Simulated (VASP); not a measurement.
# ScRu3 (P1) in VASP: single point with PBEsol

Aim: the single point of ScRu3 with PBEsol.

Program: VASP 6.6.1. These are calculated values, not measurements. Logs are shortened: lines on timing, memory, paths and dates and some standing lists are left out, and cuts for length are marked.

**1. The cell of the first run**

The typed cell holds 4 atoms: a = 4.876 Å, b = 4.876 Å, c = 4.876 Å, α = 132.88°, β = 132.88°, γ = 68.85°.

**2. Single point, PBEsol**

INCAR reads:

```
SYSTEM = ScRu3
PREC = Accurate
ENCUT = 500
EDIFF = 1E-6
ISMEAR = 1
SIGMA = 0.05
LREAL = .FALSE.
LASPH = .TRUE.
NELM = 120
ALGO = Normal
ISIF = 2
LWAVE = .FALSE.
LCHARG = .FALSE.
GGA = PS
NBANDS = 34
GGA_COMPAT = .FALSE.
```

KPOINTS reads:

```
Automatic mesh
0
G
  6 6 7
  0 0 0
```

POSCAR reads:

```
ScRu3
1.0
   -1.9492590000      1.9492590000      4.0222910000
    1.9492590000     -1.9492590000      4.0222910000
    1.9492590000      1.9492590000     -4.0222910000
Ru Sc
3 1
Direct
    0.5075540000      0.4996900000     -0.0007050000
    0.2465980000      0.7521920000      0.4901900000
    0.7601240000      0.2357200000      0.5028610000
   -0.0036390000      0.0151600000      0.0192480000
```

Potentials or basis: VASP PAW PBE potentials, release 64 (Ru_pv, Sc_sv).

On the command line:

```
$ cat potpaw_PBE.64/Ru_pv/POTCAR potpaw_PBE.64/Sc_sv/POTCAR > POTCAR
$ mpirun -np 1 vasp_std > vasp.out
```

OUTCAR:

```text
SYSTEM = ScRu3
   PREC = Accurate
   ENCUT = 500
   EDIFF = 1E-6
   ISMEAR = 1
   LREAL = .FALSE.
   LASPH = .TRUE.
   NELM = 120
   ISIF = 2
   GGA = PS

 ion  position               nearest neighbor table
   1  0.508  0.500  0.999-   4 2.68   4 2.70   3 2.74   2 2.77   3 2.78   2 2.79   2 2.81   4 2.81
                             3 2.82   4 2.83   2 2.83   3 2.87
   2  0.247  0.752  0.490-   3 2.67   3 2.72   4 2.73   1 2.77   4 2.78   4 2.79   1 2.79   3 2.79
                             1 2.81   1 2.83   3 2.84   4 2.91
   3  0.760  0.236  0.503-   2 2.67   4 2.72   2 2.72   1 2.74   4 2.77   1 2.78   2 2.79   1 2.82
                             2 2.84   4 2.84   1 2.87   4 2.88
   4  0.996  0.015  0.019-   1 2.68   1 2.70   3 2.72   2 2.73   3 2.77   2 2.78   2 2.79   1 2.81
                             1 2.83   3 2.84   3 2.88   2 2.91

  LATTYP: Found a body centered tetragonal cell.
 ALAT       =     3.8985180000
 C/A-ratio  =     2.0634974624

  Lattice vectors:

 A1 = (  -1.9492590000,   1.9492590000,   4.0222910000)
 A2 = (   1.9492590000,  -1.9492590000,   4.0222910000)
 A3 = (   1.9492590000,   1.9492590000,  -4.0222910000)

Analysis of symmetry for initial positions (statically):
=====================================================================
 Subroutine PRICEL returns:
 Original cell was already a primitive cell.

 Routine SETGRP: Setting up the symmetry group for a
 body centered tetragonal supercell.

 Subroutine GETGRP returns: Found  1 space group operations
 (whereof  1 operations were pure point group operations)
 out of a pool of 16 trial point group operations.

The static configuration has the point symmetry C_1 .

Analysis of symmetry for dynamics (positions and initial velocities):
=====================================================================
 Subroutine PRICEL returns:
 Original cell was already a primitive cell.

 Routine SETGRP: Setting up the symmetry group for a
 body centered tetragonal supercell.

 Subroutine GETGRP returns: Found  1 space group operations
 (whereof  1 operations were pure point group operations)
 out of a pool of 16 trial point group operations.

The dynamic configuration has the point symmetry C_1 .

 Subroutine INISYM returns: Found  1 space group operations
 (whereof  1 operations are pure point group operations),
 and found     1 'primitive' translations

----------------------------------------------------------------------------------------

                                     Primitive cell

  volume of cell :      61.1326

  direct lattice vectors                    reciprocal lattice vectors
    -1.949259000  1.949259000  4.022291000     0.000000000  0.256507729  0.124307267
     1.949259000 -1.949259000  4.022291000     0.256507729  0.000000000  0.124307267
     1.949259000  1.949259000 -4.022291000     0.256507729  0.256507729  0.000000000

  length of vectors
     4.876273801  4.876273801  4.876273801     0.285041246  0.285041246  0.362756710

  position of ions in fractional coordinates (direct lattice)
     0.507554000  0.499690000  0.999295000
     0.246598000  0.752192000  0.490190000
     0.760124000  0.235720000  0.502861000
     0.996361000  0.015160000  0.019248000

  ion indices of the primitive-cell ions
   primitive index   ion index
                 1           1
                 2           2
                 3           3
                 4           4

----------------------------------------------------------------------------------------

 KPOINTS: Automatic mesh

Automatic generation of k-mesh.
 Grid dimensions read from file:
 generate k-points for:    6    6    7

 Generating k-lattice:

  Cartesian coordinates                     Fractional coordinates (reciprocal lattice)
     0.000000000  0.042751288  0.020717878     0.166666667  0.000000000  0.000000000
     0.042751288  0.000000000  0.020717878     0.000000000  0.166666667  0.000000000
     0.036643961  0.036643961  0.000000000     0.000000000  0.000000000  0.142857143

  Length of vectors
     0.047506874  0.047506874  0.051822387

  Shift w.r.t. Gamma in fractional coordinates (k-lattice)
     0.000000000  0.000000000  0.000000000

 -----------------------------------------------------------------------------
|                                                                             |
|           W    W    AA    RRRRR   N    N  II  N    N   GGGG   !!!           |
|           W    W   A  A   R    R  NN   N  II  NN   N  G    G  !!!           |
|           W    W  A    A  R    R  N N  N  II  N N  N  G       !!!           |
|           W WW W  AAAAAA  RRRRR   N  N N  II  N  N N  G  GGG   !            |
|           WW  WW  A    A  R   R   N   NN  II  N   NN  G    G                |
|           W    W  A    A  R    R  N    N  II  N    N   GGGG   !!!           |
|                                                                             |
|     Your reciprocal lattice and k-lattice belong to different lattice       |
|     classes:                                                                |
|                                                                             |
|        The reciprocal lattice is body-centered tetragonal,                  |
|        whereas your k-lattice is base-centered monoclinic.                  |
|                                                                             |
|     Results are often still useful ...                                      |
|                                                                             |
 -----------------------------------------------------------------------------

 WARNING: IBZKPT: internal override: KBLOWUP is changed to .FALSE.
      ... skipping the blow-up phase ...

 Subroutine IBZKPT returns following result:
 ===========================================

 Found    128 irreducible k-points:

 Following reciprocal coordinates:
            Coordinates               Weight
  0.000000  0.000000  0.000000      1.000000
  0.166667  0.000000  0.000000      2.000000
  0.333333 -0.000000  0.000000      2.000000
  0.500000 -0.000000  0.000000      1.000000
  0.000000  0.166667  0.000000      2.000000
  0.166667  0.166667  0.000000      2.000000
[... 16 lines left out ...]
  0.333333 -0.000000  0.142857      2.000000
  0.500000 -0.000000  0.142857      2.000000
 [... further k-points ...]
   k-points           NKPTS =    128   k-points in BZ     NKDIM =    128   number of bands    NBANDS=     34
   number of dos      NEDOS =    301   number of ions     NIONS =      4
   total plane-waves  NPLWV =  46656
   dimension x,y,z NGX =    36 NGY =   36 NGZ =   36
   dimension x,y,z NGXF=    72 NGYF=   72 NGZF=   72
   ions per type =               3   1
   NGX,Y,Z   is equivalent  to a cutoff of  12.27, 12.27, 12.27 a.u.
   NGXF,Y,Z  is equivalent  to a cutoff of  24.55, 24.55, 24.55 a.u.
 SYSTEM =  ScRu3
   PREC   = accura    normal or accurate (medium, high low for compatibility)
   ISTART =      0    job   : 0-new  1-cont  2-samecut
   ICHARG =      2    charge: 1-file 2-atom 10-const
   ISPIN  =      1    spin polarized calculation?
   LNONCOLLINEAR =      F non collinear calculations
   LSORBIT =      F    spin-orbit coupling
   LASPH  =      T    aspherical Exc in radial PAW
   ENCUT  =  500.0 eV  36.75 Ry    6.06 a.u.   8.89  8.89  8.89*2*pi/ulx,y,z
   NELM   =    120;   NELMIN=  2; NELMDL= -5     # of ELM steps
   EDIFF  = 0.1E-05   stopping-criterion for ELM
   LREAL  =      F    real-space projection
   EDIFFG = 0.1E-04   stopping-criterion for IOM
   NSW    =      0    number of steps for IOM
   IBRION =     -1    ionic relax: 0-MD 1-quasi-New 2-CG
   NFREE  =      0    steps in history (QN), initial steepest desc. (CG)
   ISIF   =      2    stress and relaxation
   ISYM   =      2    0-nonsym 1-usesym 2-fastsym
   POTIM  = 0.5000    time-step for ionic-motion
   TEBEG  =    0.0;   TEEND  =   0.0 temperature during run
   PSTRESS=    0.0 pullay stress
   NELECT =      53.0000    total number of electrons
   NUPDOWN=      -1.0000    fix difference up-down
   EMIN   =  10.00;   EMAX   =-10.00  energy-range for DOS
   EFERMI =   0.00;   METHOD = LEGACY
   ISMEAR =     1;   SIGMA  =   0.05  broadening in eV -4-tet -1-fermi 0-gaus
   EFERMI_NEDOS =   21; number of points for ismear=-14 and -15
   IALGO  =     38    algorithm
   IMIX   =      4    mixing-type and parameters
     AMIX     =   0.40;   BMIX     =  1.00
     AMIX_MAG =   1.60;   BMIX_MAG =  1.00
  volume/ion in A,a.u.               =      15.28       103.14
  Fermi-wavevector in a.u.,A,eV,Ry     =   1.561023  2.949905 33.154573  2.436792
  Thomas-Fermi vector in A             =   2.664149
   LORBIT       =      0    0 simple, 1 ext, 2 COOP (PROOUT), +10 PAW based schemes
   GGA     = PS    functional components
   LHFCALC =     F    Hartree Fock is set to
   AEXX    =    0.0000 exact exchange contribution
   IVDW    =     0    specifies the selected vdW correction
   LEPSILON=     F    determine dielectric tensor
   LRPA    =     F    only Hartree local field effects (RPA)
 non-spin polarized calculation
 Methfessel and Paxton  Order N= 1 SIGMA  =   0.05
  energy-cutoff  :      500.00
  volume of cell :       61.13
 maximum number of plane-waves:      1568
   NGX = 17   NGY = 17   NGZ = 17

 number of electron      53.0000004 magnetization

 Free energy of the ion-electron system (eV)
  ---------------------------------------------------
  ext. energy  EPLUGINS =         0.00000000
  ---------------------------------------------------
  free energy    TOTEN  =       -36.93429936 eV

  energy without entropy =      -36.93392334  energy(sigma->0) =      -36.93417402

 E-fermi :   9.4674     XC(G=0): -13.1752

 val. band max:        9.4670546490   @ k =  -0.1667   0.5000   0.2857
 cond. band min:       9.4718772841   @ k =  -0.1667   0.1667   0.0000
 fundamental gap:      0.0048226351
 Fermi energy:         9.4674128314

 k-point     1 :       0.0000    0.0000    0.0000
  band No.  band energies     occupation
      1     -38.6091      2.00000
      2     -33.0235      2.00000
      3     -33.0024      2.00000
      4     -32.9767      2.00000
      5     -32.7544      2.00000
      6     -32.7131      2.00000
[... 26 lines left out ...]
     33      13.4800      0.00000
     34      13.5077      0.00000

 k-point     2 :       0.1667    0.0000    0.0000
  band No.  band energies     occupation
      1     -38.6102      2.00000
      2     -33.0264      2.00000
      3     -32.9819      2.00000
      4     -32.9366      2.00000
      5     -32.7671      2.00000
      6     -32.7530      2.00000
[... 26 lines left out ...]
     33      13.4712      0.00000
     34      14.2307      0.00000

 k-point     3 :       0.3333   -0.0000    0.0000
  band No.  band energies     occupation
      1     -38.6126      2.00000
      2     -32.9941      2.00000
      3     -32.9409      2.00000
      4     -32.8772      2.00000
      5     -32.7906      2.00000
      6     -32.7527      2.00000
[... 26 lines left out ...]
     33      13.0181      0.00000
     34      13.6523      0.00000

 k-point     4 :       0.5000   -0.0000    0.0000
  band No.  band energies     occupation
      1     -38.6138      2.00000
      2     -32.9637      2.00000
      3     -32.9121      2.00000
      4     -32.8505      2.00000
      5     -32.7849      2.00000
      6     -32.7586      2.00000
[... 26 lines left out ...]
     33      12.9474      0.00000
     34      13.5741      0.00000

 k-point     5 :       0.0000    0.1667    0.0000
  band No.  band energies     occupation
      1     -38.6103      2.00000
      2     -33.0451      2.00000
      3     -32.9612      2.00000
      4     -32.9389      2.00000
      5     -32.7950      2.00000
      6     -32.7169      2.00000
[... 621 lines left out ...]
 k-point    22 :       0.1667   -0.0000    0.1429
  band No.  band energies     occupation
      1     -38.6113      2.00000
      2     -33.0659      2.00000
      3     -32.9056      2.00000
      4     -32.8560      2.00000
      5     -32.8101      2.00000
      6     -32.7865      2.00000
[... 26 lines left out ...]
     33      13.2879      0.00000
     34      13.5504      0.00000

 k-point    23 :       0.3333   -0.0000    0.1429
  band No.  band energies     occupation
      1     -38.6127      2.00000
      2     -33.0197      2.00000
      3     -32.9399      2.00000
      4     -32.8592      2.00000
      5     -32.7949      2.00000
      6     -32.7328      2.00000
[... 26 lines left out ...]
     33      13.1457      0.00000
     34      13.4936      0.00000

 k-point    24 :       0.5000   -0.0000    0.1429
  band No.  band energies     occupation
      1     -38.6127      2.00000
      2     -33.0172      2.00000
      3     -32.9596      2.00000
      4     -32.8626      2.00000
      5     -32.7838      2.00000
      6     -32.7433      2.00000
[... 26 lines left out ...]
     33      13.2925      0.00000
     34      13.6651      0.00000

 [... further k-points ...]
[... 5 lines left out ...]
  --------------------------------------------------------------------------------------
  -------------------------------------------------------------------------------------
  Total       -3.5733230     -3.1070914     -3.3554745     -0.0237606     -0.1763780     -0.0072608
  in kB      -93.6505403    -81.4314251    -87.9411103     -0.6227244     -4.6225597     -0.1902917
  external PRESSURE =     -87.6743586 kB  Pullay stress =       0.0000000 kB

 VOLUME and BASIS-vectors are now :
 -----------------------------------------------------------------------------
  energy-cutoff  :      500.00
  volume of cell :       61.13
      direct lattice vectors                 reciprocal lattice vectors
    -1.949259000  1.949259000  4.022291000     0.000000000  0.256507729  0.124307267
     1.949259000 -1.949259000  4.022291000     0.256507729  0.000000000  0.124307267
     1.949259000  1.949259000 -4.022291000     0.256507729  0.256507729  0.000000000

 POSITION                                       TOTAL-FORCE (eV/Angst)
 -----------------------------------------------------------------------------------
      1.93256      1.96321      0.03197         0.527701     -0.075347     -0.087070
      1.94104     -0.03003      2.04574        -0.053877      0.111739     -0.269280
     -0.04199      2.00241      1.98292         0.225257     -0.114779      0.140569
     -1.87510      1.95013      3.99121        -0.699081      0.078387      0.215781
 -----------------------------------------------------------------------------------
    total drift:                                0.000150     -0.000024     -0.000127

  FREE ENERGIE OF THE ION-ELECTRON SYSTEM (eV)
  ---------------------------------------------------
  free  energy   TOTEN  =       -36.9342993625 eV

  energy  without entropy=      -36.9339233370  energy(sigma->0) =      -36.93417402
```

Run time: 7.5 min. Hardware: 1 thread of Intel Xeon (Emerald Rapids), shared host; peak memory 0.35 GiB.

What came out:

```
Free energy            : -36.9343 eV
Pressure               : -8.8 GPa
Largest force          : 0.736 eV/Å
Band gap on the k mesh : zero (an odd number of electrons rules out a gap without spin polarisation)
```

Forces in eV/Å, atoms in the order of the input:
```
Ru   0.528 -0.075 -0.087
Ru  -0.054  0.112 -0.269
Ru   0.225 -0.115  0.141
Sc  -0.699  0.078  0.216
```

Stress tensor (GPa, compression positive):
```
-9.37 -0.06 -0.02
-0.06 -8.14 -0.46
-0.02 -0.46 -8.79
```

Caveat: the cell stands under tension; the PAW data sets were made with another functional, which shifts forces and pressure a little.
